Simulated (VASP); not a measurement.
# YAl5N6 (P1) in VASP: relaxation of cell and atoms with PBE

Aim: the relaxation of cell and atoms of YAl5N6 with PBE.

All numbers are computed with VASP 6.6.1; they aren't measurements. Logs are shortened: lines on timing, memory, paths and dates and some standing lists are left out, and cuts for length are marked.

### Step 1. The cell of the first run

The typed cell holds 12 atoms: a = 5.029 Å, b = 5.688 Å, c = 5.577 Å, α = 121.13°, β = 89.77°, γ = 89.42°.

### Step 2. Relaxation of cell and atoms, PBE

File INCAR:

```
SYSTEM = YAl5N6
PREC     = Accurate       ! precision mode
ENCUT    = 600            ! plane-wave cutoff, eV
EDIFF    = 1E-7           ! SCF threshold, eV
ISMEAR   = 0              ! smearing method
SIGMA    = 0.1            ! smearing width, eV
LREAL    = .False.        ! projectors in reciprocal space
LASPH    = .True.         ! aspherical terms in the spheres
NELM     = 80             ! most SCF steps
ALGO     = Normal         ! electronic algorithm
ISIF     = 3              ! what is computed and relaxed
LWAVE    = .False.        ! write WAVECAR
LCHARG   = .False.        ! write CHGCAR
GGA      = PE             ! functional
IBRION   = 2              ! ionic algorithm
NSW      = 80             ! ionic steps
EDIFFG   = -0.025         ! ionic threshold
```

File KPOINTS:

```
Automatic mesh
0
Gamma
  4 3 3
  0 0 0
```

File POSCAR:

```
YAl5N6
1.0
    0.0259439369      0.0272133365      5.0286260141
    5.6880084547     -0.0231650372      0.0286726817
   -2.8640657877      4.7856432236      0.0117098880
Y Al N
1 5 6
Direct
    0.9868210542      0.0120227582      0.0062891572
    0.9839797117      0.6790459724      0.3453047241
    0.9843272647      0.3242221094      0.6590520405
    0.5303776783      0.9958865080      0.3423051130
    0.5037411159      0.6591792582      0.6711650610
    0.4991121475      0.3682067087      1.0000426818
    0.3737777444      0.6717490725      0.3322630842
    0.3722149457      0.3159335128      0.6477195053
    0.4370557451      0.0051349189     -0.0099282126
    0.8760020351      1.0037602161      0.3873402904
    0.8695142922      0.6050444014      0.6243988713
    0.8630762652      0.3598145634      0.9940476839
```

Potentials or basis: VASP PAW PBE potentials, release 64 (Y_sv, Al, N).

Launch:

```
cat potpaw_PBE.64/Y_sv/POTCAR potpaw_PBE.64/Al/POTCAR potpaw_PBE.64/N/POTCAR > POTCAR
mpirun -np 1 vasp_std > vasp.out
```

OUTCAR:

```text
SYSTEM = YAl5N6
   PREC = Accurate
   ENCUT = 600
   EDIFF = 1E-7
   ISMEAR = 0
   LREAL = .False.
   LASPH = .True.
   NELM = 80
   ISIF = 3
   GGA = PE
   IBRION = 2
   NSW = 80
   EDIFFG = -0.025

 ion  position               nearest neighbor table
   1  0.987  0.012  0.006-  12 2.10  10 2.22   9 2.26  11 2.28   9 2.77   4 2.99   5 3.11   3 3.12
                             2 3.16   6 3.18   5 3.20   3 3.23   2 3.25   2 3.30   6 3.30   4 3.35
   2  0.984  0.679  0.345-  10 1.81  11 1.90   7 1.96  12 1.96   4 2.90   5 3.05   6 3.06   3 3.14
                             6 3.14   1 3.16   5 3.22   1 3.25   3 3.28   3 3.28   1 3.30   4 3.31
   3  0.984  0.324  0.659-  10 1.76  11 1.80  12 1.87   8 1.95   4 2.92   6 3.02   5 3.04   1 3.12
                             2 3.14   6 3.15   5 3.23   1 3.23   4 3.25   2 3.28   2 3.28   1 3.35
   4  0.530  0.996  0.342-  10 1.75   8 1.90   7 1.99   9 2.05   2 2.90   3 2.92   1 2.99   6 3.06
                             6 3.15   5 3.21   5 3.23   3 3.25   5 3.27   2 3.31   1 3.35
   5  0.504  0.659  0.671-  11 1.86   9 1.87   8 2.01   7 2.04   6 3.04   3 3.04   2 3.05   1 3.11
                             1 3.20   4 3.21   6 3.22   2 3.22   3 3.23   4 3.23   4 3.27
   6  0.499  0.368  0.000-  12 1.83   7 1.86   8 1.94   9 2.06   3 3.02   5 3.04   4 3.06   2 3.06
                             2 3.14   4 3.15   3 3.15   1 3.18   5 3.22   1 3.30
   7  0.374  0.672  0.332-   6 1.86   2 1.96   4 1.99   5 2.04
   8  0.372  0.316  0.648-   4 1.90   6 1.94   3 1.95   5 2.01
   9  0.437  0.005  0.990-   5 1.87   4 2.05   6 2.06   1 2.26   1 2.77
  10  0.876  0.004  0.387-   4 1.75   3 1.76   2 1.81   1 2.22
  11  0.870  0.605  0.624-   3 1.80   5 1.86   2 1.90   1 2.28
  12  0.863  0.360  0.994-   6 1.83   3 1.87   2 1.96   1 2.10

  LATTYP: Found a triclinic cell.
 ALAT       =     5.5369198490
 B/A-ratio  =     1.0072785732
 C/A-ratio  =     0.9082245562
 COS(alpha) =     0.0040936536
 COS(beta)  =     0.0145790023
 COS(gamma) =     0.4761573695

  Lattice vectors:

 A1 = (   2.8239426670,   4.7624781864,   0.0403825697)
 A2 = (  -2.8640657877,   4.7856432236,   0.0117098880)
 A3 = (   0.0259439369,   0.0272133365,   5.0286260141)

Analysis of symmetry for initial positions (statically):
=====================================================================
 Subroutine PRICEL returns:
 Original cell was already a primitive cell.

 Routine SETGRP: Setting up the symmetry group for a
 triclinic supercell.

 Subroutine GETGRP returns: Found  1 space group operations
 (whereof  1 operations were pure point group operations)
 out of a pool of  2 trial point group operations.

The static configuration has the point symmetry C_1 .

Analysis of symmetry for dynamics (positions and initial velocities):
=====================================================================
 Subroutine PRICEL returns:
 Original cell was already a primitive cell.
[... 131 lines left out ...]
   TEBEG  =    0.0;   TEEND  =   0.0 temperature during run
   PSTRESS=    0.0 pullay stress
   NELECT =      56.0000    total number of electrons
   NUPDOWN=      -1.0000    fix difference up-down
   EMIN   =  10.00;   EMAX   =-10.00  energy-range for DOS
   EFERMI =   0.00;   METHOD = LEGACY
   ISMEAR =     0;   SIGMA  =   0.10  broadening in eV -4-tet -1-fermi 0-gaus
   EFERMI_NEDOS =   21; number of points for ismear=-14 and -15
   IALGO  =     38    algorithm
   IMIX   =      4    mixing-type and parameters
     AMIX     =   0.40;   BMIX     =  1.00
     AMIX_MAG =   1.60;   BMIX_MAG =  1.00
  volume/ion in A,a.u.               =      11.38        76.79
  Fermi-wavevector in a.u.,A,eV,Ry     =   1.216323  2.298517 20.129023  1.479441
  Thomas-Fermi vector in A             =   2.351681
   LORBIT       =      0    0 simple, 1 ext, 2 COOP (PROOUT), +10 PAW based schemes
   GGA     = PE    functional components
   LHFCALC =     F    Hartree Fock is set to
   AEXX    =    0.0000 exact exchange contribution
   IVDW    =     0    specifies the selected vdW correction
   LEPSILON=     F    determine dielectric tensor
   LRPA    =     F    only Hartree local field effects (RPA)
 conjugate gradient relaxation of ions
 non-spin polarized calculation
 Gauss-broadening in eV      SIGMA  =   0.10
  energy-cutoff  :      600.00
  volume of cell :      136.54
 maximum number of plane-waves:      4575
   NGX = 21   NGY = 23   NGZ = 23

--------------------------------------- Ionic step        1  -------------------------------------------

 number of electron      56.0000004 magnetization

 Free energy of the ion-electron system (eV)
  ---------------------------------------------------
  ext. energy  EPLUGINS =         0.00000000
  ---------------------------------------------------
  free energy    TOTEN  =       -90.58054147 eV

  energy without entropy =      -90.58054147  energy(sigma->0) =      -90.58054147

------------------------ aborting loop because EDIFF is reached ----------------------------------------

  FORCE on cell =-STRESS in cart. coord.  units (eV):
  Direction    XX          YY          ZZ          XY          YZ          ZX
  --------------------------------------------------------------------------------------
  -------------------------------------------------------------------------------------
  Total        4.1156674      5.3192754      9.0290479      2.1606357     -1.7032819     -1.9503428
  in kB       48.2930902     62.4161817    105.9465171     25.3528198    -19.9862474    -22.8852503
  external PRESSURE =      72.2185963 kB  Pullay stress =       0.0000000 kB
[... 119 lines left out ...]
  FREE ENERGIE OF THE ION-ELECTRON SYSTEM (eV)
  ---------------------------------------------------
  free  energy   TOTEN  =       -91.4401278870 eV

  energy  without entropy=      -91.4401278870  energy(sigma->0) =      -91.44012789

[... ionic steps 4 to 13 ...]

--------------------------------------- Ionic step       14  -------------------------------------------

 number of electron      56.0000000 magnetization

------------------------ aborting loop because EDIFF is reached ----------------------------------------
[... 87 lines left out ...]
--------------------------------------- Ionic step       16  -------------------------------------------

 number of electron      56.0000000 magnetization

 Free energy of the ion-electron system (eV)
  ---------------------------------------------------
  ext. energy  EPLUGINS =         0.00000000
  ---------------------------------------------------
  free energy    TOTEN  =       -91.66755554 eV

  energy without entropy =      -91.66755554  energy(sigma->0) =      -91.66755554

 E-fermi :   5.7897     XC(G=0): -10.7255

 val. band max:        5.2218334547   @ k =   0.0000   0.0000   0.3333
 cond. band min:       8.6288835492   @ k =   0.0000   0.0000   0.0000
 fundamental gap:      3.4070500945
 Fermi energy:         5.7896609921

 k-point     1 :       0.0000    0.0000    0.0000
  band No.  band energies     occupation
      1     -34.9357      2.00000
      2     -15.2263      2.00000
      3     -15.2261      2.00000
      4     -15.1258      2.00000
      5      -9.3783      2.00000
      6      -7.5099      2.00000
[... 750 lines left out ...]
  FREE ENERGIE OF THE ION-ELECTRON SYSTEM (eV)
  ---------------------------------------------------
  free  energy   TOTEN  =       -91.6675555427 eV

  energy  without entropy=      -91.6675555427  energy(sigma->0) =      -91.66755554

 reached required accuracy - stopping structural energy minimisation
```

OSZICAR:

```text
N       E                     dE             d eps       ncg     rms          rms(c)
DAV:   1     0.301809518853E+03    0.30181E+03   -0.29998E+04  1330   0.167E+03
DAV:   2    -0.831868222948E+02   -0.38500E+03   -0.37653E+03  1819   0.330E+02
DAV:   3    -0.106771735464E+03   -0.23585E+02   -0.23514E+02  1764   0.874E+01
DAV:   4    -0.107337619229E+03   -0.56588E+00   -0.56516E+00  2124   0.120E+01
[... 159 lines left out ...]
DAV:   2    -0.916675802542E+02   -0.61260E-04   -0.11917E-03  1649   0.179E-01    0.466E-02
DAV:   3    -0.916675580906E+02    0.22164E-04   -0.49373E-05  1620   0.432E-02    0.222E-02
DAV:   4    -0.916675550278E+02    0.30628E-05   -0.21442E-05  1956   0.258E-02    0.986E-03
DAV:   5    -0.916675554486E+02   -0.42082E-06   -0.29374E-06  1668   0.100E-02    0.447E-03
DAV:   6    -0.916675555427E+02   -0.94048E-07   -0.20895E-07  1004   0.340E-03
  16 F= -.91667556E+02 E0= -.91667556E+02  d E =-.118845E-03
```

Run time: 16 min. Hardware: 1 thread of Intel Xeon Platinum 8488C (Sapphire Rapids), shared host; peak memory 0.4 GiB.

What came out:

```yaml
Free_energy: -91.6676 eV
Relaxed_volume: 11.66 Å³/atom
Relaxed_cell: a = 5.095 Å, b = 5.630 Å, c = 5.632 Å, α = 119.99°, β = 90.02°, γ = 89.98°
Space_group_after_relaxing_to_0.1_Å: P31m (No. 157)
Energy_gained_by_relaxing: 90.6 meV/atom
Ionic_steps: 16
Pressure_after_relaxing: 0.0 GPa
Largest_force_after_relaxing: 0.014 eV/Å
Band_gap_on_the_k_mesh: 3.41 eV (least direct gap 3.48 eV)
```

Forces on the atoms (eV/Å):
```
Y    0.009 -0.005  0.004
Al   0.001 -0.010  0.007
Al   0.000 -0.013  0.001
Al  -0.008  0.004 -0.006
Al  -0.003  0.009 -0.001
Al  -0.004  0.001 -0.002
N    0.000  0.004 -0.001
N   -0.006  0.006 -0.003
N    0.003 -0.005  0.003
N    0.011  0.006  0.006
N   -0.005  0.001  0.003
N    0.001  0.003 -0.010
```

The path:
| step | energy change (eV) | largest force (eV/Å) | pressure (GPa) | volume (Å³) |
| --- | --- | --- | --- | --- |
| 1 | 0.0000 | 3.6273 | 7.22 | 136.54 |
| 2 | -0.6167 | 1.3728 | -7.63 | 146.89 |
| 3 | -0.8596 | 0.9427 | -3.49 | 142.97 |
| 4 | -1.0264 | 0.5300 | 0.85 | 139.27 |
| 5 | -1.0265 | 0.5533 | 0.97 | 139.19 |
| 6 | -1.0706 | 0.2584 | 0.35 | 139.69 |
| 7 | -1.0711 | 0.3159 | 0.28 | 139.75 |
| 8 | -1.0827 | 0.1245 | -0.40 | 140.28 |
| 9 | -1.0828 | 0.1313 | -0.46 | 140.33 |
| 10 | -1.0859 | 0.0634 | 0.17 | 139.82 |
| 11 | -1.0859 | 0.0629 | 0.17 | 139.82 |
| 12 | -1.0865 | 0.0369 | -0.03 | 139.96 |
| 13 | -1.0866 | 0.0414 | -0.05 | 139.98 |
| 14 | -1.0869 | 0.0269 | -0.03 | 139.96 |
| 15 | -1.0869 | 0.0256 | -0.02 | 139.96 |
| 16 | -1.0870 | 0.0139 | 0.03 | 139.92 |

Final structure:
```
Y Al N
1.0
     0.00109   -0.00094    5.09506
     5.63028    0.00057    0.00080
    -2.81552    4.87733   -0.00065
Y Al N
1 5 6
Cartesian
  5.6294 0.0008 4.9685
  2.8153 1.6263 5.0780
  0.0001 3.2518 5.0777
  -0.9827 1.7042 2.5573
  1.8323 3.1707 2.5574
  -0.8457 4.8763 2.5574
  2.8163 1.6247 1.9047
  0.0014 3.2505 1.9044
  -2.8146 4.8766 2.2534
  4.5455 1.8798 4.4425
  1.7309 2.9981 4.4425
  2.1694 -0.0001 4.4441
```

Levels at points of the mesh, in eV from the valence-band top:
| k point | band 24 | band 25 | band 26 | band 27 | band 28 | band 29 | band 30 | band 31 | band 32 | band 33 |
| --- | --- | --- | --- | --- | --- | --- | --- | --- | --- | --- |
| (0.00, 0.00, 0.00) | -0.90 | -0.47 | -0.47 | -0.46 | -0.08 | 3.41 | 3.75 | 3.75 | 5.63 | 5.63 |
| (0.50, 0.00, 0.00) | -0.84 | -0.84 | -0.46 | -0.45 | -0.32 | 4.99 | 5.00 | 5.05 | 5.45 | 5.46 |

Caveat: the k points lie up to 0.43 Å⁻¹ apart in the final cell. A k mesh can miss the band edges.
